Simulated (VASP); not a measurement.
Ru: single point with r2SCAN

Ru:

```
CELL_PARAMETERS angstrom
2.42542 0.00000 0.00000
0.00000 2.42542 0.00000
0.00000 0.00000 2.42542
ATOMIC_POSITIONS crystal
Ru 0.00000 0.00000 0.00000
```

This isn't the form of Ru at room conditions, which is hcp.

* Program: VASP 6.6.1
* Task: single point
* Functional: r2SCAN
* Potentials or basis: VASP PAW PBE potentials, release 64 (Ru_pv)
* Cutoff: 550 eV
* k mesh: 15 × 15 × 15
* Occupations: fermi-dirac, width 0.001 eV
* Spin: no spin polarisation
* Dipole correction: no
* Further INCAR settings: ALGO = Normal; EDIFF = 1e-06; NBANDS = 13

The pressure is 24.9 GPa. The band gap on the k mesh is zero (bands 7 and 8 overlap by 5.51 eV).

Levels at points of the mesh, in eV from the Fermi level:
| k point | band 3 | band 4 | band 5 | band 6 | band 7 | band 8 | band 9 | band 10 | band 11 | band 12 |
| --- | --- | --- | --- | --- | --- | --- | --- | --- | --- | --- |
| (0.00, 0.00, 0.00) | -43.84 | -8.01 | -6.50 | -6.50 | 1.93 | 1.93 | 1.93 | 8.98 | 18.29 | 18.29 |

Wall time 56 s on 1 thread of Intel Xeon 8481C, with other jobs on the host, peak memory 0.15 GiB.

Caveat: the cell stands under pressure; the PAW data sets were made with another functional, which shifts forces and pressure a little.
